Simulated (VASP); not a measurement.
# B5W2 (R-3m) in VASP: a series of runs, part 2 of 2

VASP 6.6.1. Earlier steps stand in the parts before.

**4. Relaxation of cell and atoms, PBE**

The input, INCAR:

```
SYSTEM = B5W2
ALGO = Normal
EDIFF = 1E-6
EDIFFG = -0.04
ENCUT = 600
GGA = PE
IBRION = 2
ISIF = 3
ISMEAR = 0
LASPH = .TRUE.
LCHARG = .FALSE.
LREAL = .FALSE.
LWAVE = .FALSE.
NELM = 80
NSW = 90
PREC = Accurate
SIGMA = 0.1
```

The input, KPOINTS:

```
k-points
0
G
  6 6 6
  0 0 0
```

The input, POSCAR:

```
B5W2
1.0
    1.5054994800      0.8692005300      6.9766697900
   -1.5054994800      0.8692005300      6.9766697900
    0.0000000000     -1.7384010600      6.9766697900
B W
5 2
Direct
    0.1860000000      0.1860000000      0.1860000000
    0.8140000000      0.8140000000      0.8140000000
    0.3330000000      0.3330000000      0.3330000000
    0.6670000000      0.6670000000      0.6670000000
    0.5000000000      0.5000000000      0.5000000000
    0.0750000000      0.0750000000      0.0750000000
    0.9250000000      0.9250000000      0.9250000000
```

Potentials or basis: VASP PAW PBE potentials, release 64 (B, W_sv).

Launch:

```
$ cat potpaw_PBE.64/B/POTCAR potpaw_PBE.64/W_sv/POTCAR > POTCAR
$ mpirun -np 1 vasp_std > vasp.out
```

OUTCAR:

```text
SYSTEM = B5W2
   EDIFF = 1E-6
   EDIFFG = -0.04
   ENCUT = 600
   GGA = PE
   IBRION = 2
   ISIF = 3
   ISMEAR = 0
   LASPH = .TRUE.
   LREAL = .FALSE.
   NELM = 80
   NSW = 90
   PREC = Accurate

 ion  position               nearest neighbor table
   1  0.186  0.186  0.186-   5 1.78   5 1.78   5 1.78   2 1.92   2 1.92   2 1.92   7 2.31   7 2.31
                             7 2.31   6 2.32
   2  0.814  0.814  0.814-   5 1.78   5 1.78   5 1.78   1 1.92   1 1.92   1 1.92   6 2.31   6 2.31
                             6 2.31   7 2.32
   3  0.333  0.333  0.333-   4 1.74   4 1.74   4 1.74   7 2.34   7 2.34   7 2.34   6 2.35   6 2.35
                             6 2.35
   4  0.667  0.667  0.667-   3 1.74   3 1.74   3 1.74   6 2.34   6 2.34   6 2.34   7 2.35   7 2.35
                             7 2.35
   5  0.500  0.500  0.500-   1 1.78   2 1.78   1 1.78   1 1.78   2 1.78   2 1.78   6 2.59   7 2.59
                             6 2.59   7 2.59   6 2.59   7 2.59
   6  0.075  0.075  0.075-   2 2.31   2 2.31   2 2.31   1 2.32   4 2.34   4 2.34   4 2.34   3 2.35
[... 532 lines left out ...]
  ext. energy  EPLUGINS =         0.00000000
  ---------------------------------------------------
  free energy    TOTEN  =       -57.58203609 eV

  energy without entropy =      -57.56466879  energy(sigma->0) =      -57.57335244

 E-fermi :  11.9413     XC(G=0): -13.4310

 val. band max:       11.9395791648   @ k =  -0.3333   0.3333   0.3333
 cond. band min:      11.9638052334   @ k =   0.3333   0.3333  -0.0000
 fundamental gap:      0.0242260686
 Fermi energy:        11.9413310256

 k-point     1 :       0.0000    0.0000    0.0000
  band No.  band energies     occupation
      1     -63.1175      2.00000
      2     -63.1136      2.00000
      3     -27.6199      2.00000
      4     -27.4855      2.00000
      5     -27.1735      2.00000
      6     -27.1735      2.00000
[... 661 lines left out ...]
     24      13.9333      0.00000
     25      14.2807      0.00000

 [... further k-points ...]
[... 5 lines left out ...]
  --------------------------------------------------------------------------------------
  -------------------------------------------------------------------------------------
  Total       -0.2408010     -0.2408010     -0.0328199      0.0000000     -0.0000000      0.0000000
  in kB       -6.4961987     -6.4961987     -0.8853962      0.0000000     -0.0000000      0.0000000
  external PRESSURE =      -4.6259312 kB  Pullay stress =       0.0000000 kB
[... 22 lines left out ...]
  FREE ENERGIE OF THE ION-ELECTRON SYSTEM (eV)
  ---------------------------------------------------
  free  energy   TOTEN  =       -57.5820360933 eV

  energy  without entropy=      -57.5646687943  energy(sigma->0) =      -57.57335244

 reached required accuracy - stopping structural energy minimisation
```

It took 10 min on 1 thread of Intel Xeon 6975P-C (Granite Rapids), shared host; peak memory 0.55 GiB.

What came out:

```
Free energy                           : -57.5820 eV
Relaxed volume                        : 8.48 Å³/atom
Relaxed cell                          : a = 7.328 Å, b = 7.328 Å, c = 7.328 Å, α = 24.48°, β = 24.48°, γ = 24.48°
Space group after relaxing (to 0.1 Å) : R-3m (No. 166)
Energy gained by relaxing             : 59.3 meV/atom
Ionic steps                           : 9
Pressure after relaxing               : -0.5 GPa
Largest force after relaxing          : 0.040 eV/Å
Band gap on the k mesh                : zero (an odd number of electrons rules out a gap without spin polarisation)
```

Forces in eV/Å, atoms in the order of the input:
```
B    0.000  0.000  0.040
B    0.000  0.000 -0.040
B    0.000  0.000 -0.036
B    0.000  0.000  0.036
B    0.000  0.000  0.000
W    0.000  0.000  0.021
W    0.000  0.000 -0.021
```

Stress tensor (GPa, compression positive):
```
-0.65  0.00  0.00
 0.00 -0.65  0.00
 0.00  0.00 -0.09
```

The path:
```
step  energy change (eV)  largest force (eV/Å)  pressure (GPa)  volume (Å³)
   1              0.0000                0.4220           29.34        54.78
   2              0.3693                0.1382          -29.61        66.94
   3             -0.4018                0.2711           -1.15        59.52
   4             -0.4022                0.2745           -0.42        59.38
   5             -0.4021                0.2768            0.08        59.29
   6             -0.4120                0.1556            0.34        59.24
   7             -0.4142                0.0641            0.59        59.20
   8             -0.4148                0.0355           -0.79        59.46
   9             -0.4149                0.0397           -0.46        59.39
```

Final structure:
```
B W
1.0
     1.55341    0.89686    7.10473
    -1.55341    0.89686    7.10473
     0.00000   -1.79372    7.10473
B W
5 2
Direct
  0.18511 0.18511 0.18511
  0.81489 0.81489 0.81489
  0.33147 0.33147 0.33147
  0.66853 0.66853 0.66853
  0.50000 0.50000 0.50000
  0.07573 0.07573 0.07573
  0.92427 0.92427 0.92427
```

Caveat: the k points lie up to 0.39 Å⁻¹ apart in the final cell, too coarse for converged energies and pressures of a metal; the highest band is partly filled, so the run has too few bands; spin-orbit coupling is left out, which moves the levels of the heavy elements; an odd number of electrons without spin polarisation forces a metal; a magnetic or distorted state may lie lower.

**5. Single point, PBE**

This run uses another cell than the first one, of 8.46 Å³/atom.

The input, INCAR:

```
ALGO = Normal ; EDIFF = 1E-7
ENCUT = 520 ; GGA = PE
ISIF = 2 ; ISMEAR = 0
LASPH = T ; LCHARG = F
LREAL = F ; LWAVE = F
NBANDS = 30 ; NELM = 100
PREC = Accurate ; SIGMA = 0.1
```

The input, KPOINTS:

```
k-points
0
Gamma
  12 12 12
```

The input, POSCAR:

```
B5W2
1.0
    1.5479265192      0.8936957926      7.1312560110
   -1.5479265192      0.8936957926      7.1312560110
    0.0000000000     -1.7873915851      7.1312560110
B W
5 2
Direct
    0.1852583631      0.1852583631      0.1852583631
    0.8147416369      0.8147416369      0.8147416369
    0.3310290488      0.3310290488      0.3310290488
    0.6689709512      0.6689709512      0.6689709512
    0.5000000000      0.5000000000      0.5000000000
    0.0766630699      0.0766630699      0.0766630699
    0.9233369301      0.9233369301      0.9233369301
```

Launch:

```
$ cat potpaw_PBE.64/B/POTCAR potpaw_PBE.64/W_sv/POTCAR > POTCAR
$ mpirun -np 1 vasp_std > vasp.out
```

Wall time 12 min (1 thread of Intel Xeon 6975P-C (Granite Rapids), shared host); peak memory 0.59 GiB.

Results (log left out):

| Property | Result |
| --- | --- |
| Free energy | -57.6504 eV |
| Pressure | 0.4 GPa |
| Largest force | 0.004 eV/Å |
| Band gap on the k mesh | zero (an odd number of electrons rules out a gap without spin polarisation) |

Forces in eV/Å, atoms in the order of the input:
```
B    0.000  0.000  0.001
B    0.000  0.000 -0.001
B    0.000  0.000  0.004
B    0.000  0.000 -0.004
B    0.000  0.000  0.000
W    0.000  0.000 -0.001
W    0.000  0.000  0.001
```

Stress tensor (GPa, compression positive):
```
0.38 0.00 0.00
0.00 0.38 0.00
0.00 0.00 0.58
```

Levels at points of the mesh, in eV from the Fermi level:
```csv
k point,band 18,band 19,band 20,band 21,band 22,band 23,band 24,band 25
"(0.00, 0.00, 0.00)",-3.48,-3.48,-2.01,-2.01,-2.00,-0.64,-0.64,0.59
"(0.50, 0.00, 0.00)",-4.93,-4.31,-1.39,0.32,0.76,1.17,1.74,2.03
"(0.50, 0.50, 0.00)",-5.48,-4.49,-1.47,0.22,0.47,1.75,1.93,2.01
"(0.50, 0.50, 0.50)",-3.15,-3.15,-2.53,-2.11,-2.11,-0.28,-0.28,0.26
```

Caveat: spin-orbit coupling is left out, which moves the levels of the heavy elements; an odd number of electrons without spin polarisation forces a metal; a magnetic or distorted state may lie lower.

**6. Overview**

| task | cell | k mesh | cutoff (eV) | gap on the mesh (eV) | pressure (GPa) | largest force (eV/Å) |
| --- | --- | --- | --- | --- | --- | --- |
| single point | a = 7.190 Å, angles 24.2°, 7 atoms, atomic positions A | 6 × 6 × 6 | 520 | none | 29.3 | 0.41 |
| single point | a = 7.327 Å, angles 24.4°, 7 atoms, atomic positions B | 6 × 6 × 6 | 520 | none | 0.6 | 0.01 |
| relaxation of cell and atoms | relaxed from a = 7.190 Å, angles 24.2°, 7 atoms, atomic positions A | 6 × 6 × 6 | 600 | none | -0.5 | 0.04 |
| single point | a = 7.352 Å, angles 24.3°, 7 atoms, atomic positions C | 12 × 12 × 12 | 520 | none | 0.4 | - |

Alike in all rows: level PBE; potentials or basis VASP PAW PBE potentials, release 64 (B, W_sv); no spin polarisation; smearing gaussian 0.1 eV.

Caveats: some runs use coarse meshes; spin-orbit coupling is left out, which moves the levels of the heavy elements; an odd number of electrons without spin polarisation forces a metal; a magnetic or distorted state may lie lower; the highest band is partly filled, so the run has too few bands (at least some runs).

Absolute energies hang on the potentials; compare differences alone.

The gap in the log of VASP goes by the Fermi energy; the results here count the filled bands.